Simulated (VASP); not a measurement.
# PtSe2 in VASP: single point with revPBE+D3(BJ)

Aim: the single point of PtSe2 with revPBE+D3(BJ).

Everything below comes from runs of VASP 6.6.1. Logs are shortened: lines on timing, memory, paths and dates and some standing lists are left out, and cuts for length are marked.

## (1) The cell of the first run

The cell holds a sheet with vacuum, 3 atoms: a = 3.730 Å, b = 3.730 Å, c = 16.620 Å, α = 90.00°, β = 90.00°, γ = 120.00°.

## (2) Single point, revPBE+D3(BJ)

INCAR

```
SYSTEM = PtSe2
PREC     = Accurate       ! precision mode
ENCUT    = 400            ! plane-wave cutoff, eV
EDIFF    = 1E-6           ! SCF threshold, eV
ISMEAR   = 0              ! smearing method
SIGMA    = 0.03           ! smearing width, eV
LREAL    = .FALSE.        ! projectors in reciprocal space
LASPH    = .TRUE.         ! aspherical terms in the spheres
NELM     = 120            ! most SCF steps
ALGO     = Normal         ! electronic algorithm
ISIF     = 2              ! what is computed and relaxed
LWAVE    = .FALSE.        ! write WAVECAR
LCHARG   = .TRUE.         ! write CHGCAR
LDIPOL   = .TRUE.       
IDIPOL   = 3            
DIPOL    = 0.5 0.5 0.500
GGA      = RE             ! functional
IVDW     = 12             ! dispersion correction
LELF     = .TRUE.         ! ELF
LVHAR    = .TRUE.       
LVACPOTAV= .TRUE.       
NBANDS   = 18             ! bands
GGA_COMPAT= .FALSE.      
NELMDL   = -8
```

KPOINTS

```
regular mesh
0
G
  12 12 1
  0 0 0
```

POSCAR

```
PtSe2
1.0
    3.7300000000      0.0000000000      0.0000000000
   -1.8650000000      3.2302747561      0.0000000000
    0.0000000000      0.0000000000     16.6200000000
Se Pt
2 1
Direct
    0.3333330000      0.6666670000      0.4211793020
    0.6666670000      0.3333330000      0.5788206980
    0.0000000000      0.0000000000      0.5000000000
```

Potentials or basis: VASP PAW PBE potentials, release 64 (Se, Pt).

The run is started by

```sh
cat potpaw_PBE.64/Se/POTCAR potpaw_PBE.64/Pt/POTCAR > POTCAR
mpirun -np 1 vasp_std > vasp.out
```

OUTCAR:

```text
SYSTEM = PtSe2
   PREC = Accurate
   ENCUT = 400
   EDIFF = 1E-6
   ISMEAR = 0
   LREAL = .FALSE.
   LASPH = .TRUE.
   NELM = 120
   ISIF = 2
   GGA = RE
   IVDW = 12
   NELMDL = -8
 IVDW          = 12

 ion  position               nearest neighbor table
   1  0.333  0.667  0.421-   3 2.52   3 2.52   3 2.52
   2  0.667  0.333  0.579-   3 2.52   3 2.52   3 2.52
   3  0.000  0.000  0.500-   1 2.52   2 2.52   1 2.52   2 2.52   2 2.52   1 2.52

  LATTYP: Found a hexagonal cell.
 ALAT       =     3.7300000000
 C/A-ratio  =     4.4557640751

  Lattice vectors:

 A1 = (   3.7300000000,   0.0000000000,   0.0000000000)
 A2 = (  -1.8650000000,   3.2302747561,   0.0000000000)
 A3 = (   0.0000000000,   0.0000000000,  16.6200000000)

Analysis of symmetry for initial positions (statically):
=====================================================================
 Subroutine PRICEL returns:
 Original cell was already a primitive cell.

 Routine SETGRP: Setting up the symmetry group for a
 hexagonal supercell.

 Subroutine GETGRP returns: Found 12 space group operations
 (whereof 12 operations were pure point group operations)
 out of a pool of 24 trial point group operations.

The static configuration has the point symmetry D_3d.

Analysis of symmetry for dynamics (positions and initial velocities):
=====================================================================
 Subroutine PRICEL returns:
 Original cell was already a primitive cell.

 Routine SETGRP: Setting up the symmetry group for a
 hexagonal supercell.

 Subroutine GETGRP returns: Found 12 space group operations
 (whereof 12 operations were pure point group operations)
 out of a pool of 24 trial point group operations.

The dynamic configuration has the point symmetry D_3d.

 Subroutine INISYM returns: Found 12 space group operations
 (whereof 12 operations are pure point group operations),
 and found     1 'primitive' translations

----------------------------------------------------------------------------------------

                                     Primitive cell

  volume of cell :     200.2531

  direct lattice vectors                    reciprocal lattice vectors
     3.730000000  0.000000000  0.000000000     0.268096515  0.154785595  0.000000000
    -1.865000000  3.230274756  0.000000000     0.000000000  0.309571190  0.000000000
     0.000000000  0.000000000 16.620000000     0.000000000  0.000000000  0.060168472

  length of vectors
     3.730000000  3.730000000 16.620000000     0.309571190  0.309571190  0.060168472

  position of ions in fractional coordinates (direct lattice)
     0.333333000  0.666667000  0.421179302
     0.666667000  0.333333000  0.578820698
     0.000000000  0.000000000  0.500000000

  ion indices of the primitive-cell ions
   primitive index   ion index
                 1           1
                 2           2
                 3           3

----------------------------------------------------------------------------------------

 KPOINTS: regular mesh

Automatic generation of k-mesh.
 Grid dimensions read from file:
 generate k-points for:   12   12    1

 Generating k-lattice:

  Cartesian coordinates                     Fractional coordinates (reciprocal lattice)
     0.022341376  0.012898800  0.000000000     0.083333333  0.000000000  0.000000000
     0.000000000  0.025797599  0.000000000     0.000000000  0.083333333  0.000000000
     0.000000000  0.000000000  0.060168472     0.000000000  0.000000000  1.000000000

  Length of vectors
     0.025797599  0.025797599  0.060168472

  Shift w.r.t. Gamma in fractional coordinates (k-lattice)
     0.000000000  0.000000000  0.000000000

 Subroutine IBZKPT returns following result:
 ===========================================

 Found     19 irreducible k-points:

 Following reciprocal coordinates:
            Coordinates               Weight
  0.000000  0.000000  0.000000      1.000000
  0.083333  0.000000  0.000000      6.000000
  0.166667  0.000000  0.000000      6.000000
  0.250000  0.000000  0.000000      6.000000
  0.333333  0.000000  0.000000      6.000000
  0.416667  0.000000  0.000000      6.000000
[... 11 lines left out ...]
  0.333333  0.250000  0.000000     12.000000
  0.333333  0.333333  0.000000      2.000000
   k-points           NKPTS =     19   k-points in BZ     NKDIM =     19   number of bands    NBANDS=     18
   number of dos      NEDOS =    301   number of ions     NIONS =      3
   total plane-waves  NPLWV =  62208
   dimension x,y,z NGX =    24 NGY =   24 NGZ =  108
   dimension x,y,z NGXF=    48 NGYF=   48 NGZF=  216
   ions per type =               2   1
   NGX,Y,Z   is equivalent  to a cutoff of  10.70, 10.70, 10.80 a.u.
   NGXF,Y,Z  is equivalent  to a cutoff of  21.39, 21.39, 21.61 a.u.
 SYSTEM =  PtSe2
   PREC   = accura    normal or accurate (medium, high low for compatibility)
   ISTART =      0    job   : 0-new  1-cont  2-samecut
   ICHARG =      2    charge: 1-file 2-atom 10-const
   ISPIN  =      1    spin polarized calculation?
   LNONCOLLINEAR =      F non collinear calculations
   LSORBIT =      F    spin-orbit coupling
   LASPH  =      T    aspherical Exc in radial PAW
   ENCUT  =  400.0 eV  29.40 Ry    5.42 a.u.   6.08  6.08 27.10*2*pi/ulx,y,z
   NELM   =    120;   NELMIN=  2; NELMDL= -8     # of ELM steps
   EDIFF  = 0.1E-05   stopping-criterion for ELM
   LREAL  =      F    real-space projection
   EDIFFG = 0.1E-04   stopping-criterion for IOM
   NSW    =      0    number of steps for IOM
   IBRION =     -1    ionic relax: 0-MD 1-quasi-New 2-CG
   NFREE  =      0    steps in history (QN), initial steepest desc. (CG)
   ISIF   =      2    stress and relaxation
   ISYM   =      2    0-nonsym 1-usesym 2-fastsym
   POTIM  = 0.5000    time-step for ionic-motion
   TEBEG  =    0.0;   TEEND  =   0.0 temperature during run
   PSTRESS=    0.0 pullay stress
   NELECT =      22.0000    total number of electrons
   NUPDOWN=      -1.0000    fix difference up-down
   EMIN   =  10.00;   EMAX   =-10.00  energy-range for DOS
   EFERMI =   0.00;   METHOD = LEGACY
   ISMEAR =     0;   SIGMA  =   0.03  broadening in eV -4-tet -1-fermi 0-gaus
   EFERMI_NEDOS =   21; number of points for ismear=-14 and -15
   IALGO  =     38    algorithm
   IMIX   =      4    mixing-type and parameters
     AMIX     =   0.40;   BMIX     =  1.00
     AMIX_MAG =   1.60;   BMIX_MAG =  1.00
  volume/ion in A,a.u.               =      66.75       450.46
  Fermi-wavevector in a.u.,A,eV,Ry     =   0.784072  1.481681  8.364439  0.614769
  Thomas-Fermi vector in A             =   1.888130
   LORBIT       =      0    0 simple, 1 ext, 2 COOP (PROOUT), +10 PAW based schemes
   GGA     = RE    functional components
   LHFCALC =     F    Hartree Fock is set to
   AEXX    =    0.0000 exact exchange contribution
   IVDW    =    12    specifies the selected vdW correction
   LEPSILON=     F    determine dielectric tensor
   LRPA    =     F    only Hartree local field effects (RPA)
 non-spin polarized calculation
 Gauss-broadening in eV      SIGMA  =   0.03
  energy-cutoff  :      400.00
  volume of cell :      200.25
 maximum number of plane-waves:      3666
   NGX = 13   NGY = 13   NGZ = 55

 dipolmoment           0.000000      0.000000     -0.000000 electrons x Angstroem

 number of electron      21.9999988 magnetization

 dipolmoment           0.000000      0.000000      0.000000 electrons x Angstroem

 Free energy of the ion-electron system (eV)
  ---------------------------------------------------
  ext. energy  EPLUGINS =         0.00000000
  ---------------------------------------------------
  free energy    TOTEN  =       -13.26575061 eV

  energy without entropy =      -13.26575061  energy(sigma->0) =      -13.26575061

 E-fermi :  -2.0636     XC(G=0):  -4.0063

 val. band max:       -2.2512594887   @ k =   0.0833   0.0000   0.0000
 cond. band min:      -0.8195300652   @ k =   0.2500   0.0000   0.0000
 fundamental gap:      1.4317294235
 Fermi energy:        -2.0636145452

 k-point     1 :       0.0000    0.0000    0.0000
  band No.  band energies     occupation
      1     -16.2088      2.00000
      2     -14.4167      2.00000
      3      -7.3116      2.00000
      4      -7.3116      2.00000
      5      -7.2890      2.00000
      6      -5.0766      2.00000
[... 10 lines left out ...]
     17       3.4978      0.00000
     18       4.9728      0.00000

 k-point     2 :       0.0833    0.0000    0.0000
  band No.  band energies     occupation
      1     -16.1350      2.00000
      2     -14.4224      2.00000
      3      -7.3227      2.00000
      4      -7.2663      2.00000
      5      -7.2157      2.00000
      6      -5.1791      2.00000
[... 10 lines left out ...]
     17       3.8629      0.00000
     18       4.9953      0.00000

 k-point     3 :       0.1667    0.0000    0.0000
  band No.  band energies     occupation
      1     -15.9232      2.00000
      2     -14.4394      2.00000
      3      -7.3315      2.00000
      4      -7.1456      2.00000
      5      -7.0111      2.00000
      6      -5.5531      2.00000
[... 10 lines left out ...]
     17       4.2619      0.00000
     18       5.1233      0.00000

 k-point     4 :       0.2500    0.0000    0.0000
  band No.  band energies     occupation
      1     -15.6037      2.00000
      2     -14.4665      2.00000
      3      -7.3229      2.00000
      4      -6.9988      2.00000
      5      -6.7881      2.00000
      6      -6.0970      2.00000
[... 270 lines left out ...]
      4      -7.0237      2.00000
      5      -6.6203      2.00000
      6      -5.9059      2.00000
[... 10 lines left out ...]
     17       6.5268      0.00000
     18       6.6842      0.00000

 k-point    18 :       0.3333    0.2500    0.0000
  band No.  band energies     occupation
      1     -14.6348      2.00000
      2     -14.5598      2.00000
      3      -7.6975      2.00000
      4      -7.0541      2.00000
      5      -6.6948      2.00000
      6      -5.7553      2.00000
[... 10 lines left out ...]
     17       6.3425      0.00000
     18       6.8242      0.00000

 k-point    19 :       0.3333    0.3333    0.0000
  band No.  band energies     occupation
      1     -14.5675      2.00000
      2     -14.5675      2.00000
      3      -7.4705      2.00000
      4      -7.0729      2.00000
      5      -7.0729      2.00000
      6      -5.6616      2.00000
[... 10 lines left out ...]
     17       6.6194      0.00000
     18       6.7422      0.00000

------------------------ aborting loop because EDIFF is reached ----------------------------------------

 Edisp (eV)   -1.78258

 E8    (eV) :    -1.2841

  FORCE on cell =-STRESS in cart. coord.  units (eV):
  Direction    XX          YY          ZZ          XY          YZ          ZX
  --------------------------------------------------------------------------------------
  -------------------------------------------------------------------------------------
  Total      -0.66132    -0.66132     0.15955     0.00000     0.00000     0.00000
  in kB      -5.29106    -5.29106     1.27649     0.00000     0.00000     0.00000
  external pressure =       -3.10 kB  Pullay stress =        0.00 kB

 VOLUME and BASIS-vectors are now :
 -----------------------------------------------------------------------------
  energy-cutoff  :      400.00
  volume of cell :      200.25
      direct lattice vectors                 reciprocal lattice vectors
     3.730000000  0.000000000  0.000000000     0.268096515  0.154785595  0.000000000
    -1.865000000  3.230274756  0.000000000     0.000000000  0.309571190  0.000000000
     0.000000000  0.000000000 16.620000000     0.000000000  0.000000000  0.060168472

 POSITION                                       TOTAL-FORCE (eV/Angst)
 -----------------------------------------------------------------------------------
     -0.00000      2.15352      7.00000        -0.000000      0.000000     -0.075286
      1.86500      1.07676      9.62000        -0.000000     -0.000000      0.075286
      0.00000      0.00000      8.31000         0.000000      0.000000      0.000000
 -----------------------------------------------------------------------------------
    total drift:                                0.000000      0.000000      0.000000

  FREE ENERGIE OF THE ION-ELECTRON SYSTEM (eV)
  ---------------------------------------------------
  free  energy   TOTEN  =       -15.0483334742 eV

  energy  without entropy=      -15.0483334742  energy(sigma->0) =      -15.04833347

 vacuum level on the upper side and lower side of the slab         3.365         3.365
```

It took 74 s on 1 thread of Intel Xeon (Emerald Rapids), shared host; peak memory 0.26 GiB.

Results:

* Free energy: -15.0483 eV
* Largest force: 0.075 eV/Å
* Band gap on the k mesh: 1.43 eV (least direct gap 1.65 eV)
* Dispersion energy per atom: -0.594 eV

Forces on the atoms (eV/Å):
```
Se   0.000  0.000 -0.075
Se   0.000  0.000  0.075
Pt   0.000  0.000  0.000
```

Caveat: the PAW data sets were made with another functional, which shifts forces and pressure a little; spin-orbit coupling is left out, which moves the levels of the heavy elements.
